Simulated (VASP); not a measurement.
A run of VASP 6.6.1 is set up as follows.

INCAR

```
PREC = Accurate
ENCUT = 520
EDIFF = 1E-6
ISMEAR = 0
SIGMA = 0.1
LREAL = F
LASPH = T
NELM = 80
ALGO = Normal
ISIF = 2
LWAVE = F
LCHARG = T
GGA = PE
LELF = T
LVHAR = T
NBANDS = 22
```

File KPOINTS:

```
regular mesh
0
Gamma
  6 6 2
```

Contents of POSCAR:

```
TiAl5
1.0
    3.0263193000      0.0000000000      0.0000000000
   -1.5131596500      2.6208693900      0.0000000000
    0.0000000000      0.0000000000     12.6617081400
Ti Al
1 5
Direct
    0.6666666700      0.3333333300      0.3387037800
    0.0000000000      0.0000000000      0.0000000000
    0.3333333300      0.6666666700      0.1612962200
    0.3333333300      0.6666666700      0.5161113300
    0.6666666700      0.3333333300      0.6774075500
    0.3333333300      0.6666666700      0.8387037800
```

Potentials or basis: VASP PAW PBE potentials, release 64 (Ti_sv, Al).

Command:

```sh
$ cat potpaw_PBE.64/Ti_sv/POTCAR potpaw_PBE.64/Al/POTCAR > POTCAR
$ mpirun -np 1 vasp_std > vasp.out
```

Question: Estimate the pressure.

Answer: 1.8 GPa.

Question: What does it give for the largest force?

Answer: 0.972 eV/Å.

Stress tensor (GPa, compression positive):
```
-1.58  0.00  0.00
 0.00 -1.58  0.00
 0.00  0.00  8.62
```

Caveat: the k points lie up to 0.40 Å⁻¹ apart, too coarse for converged energies and pressures of a metal.

The PBE single point behind this (6 atoms in its input) took 30 s (wall time) on one MPI rank of Intel Xeon Platinum 8488C (Sapphire Rapids). The host was shared with other jobs.
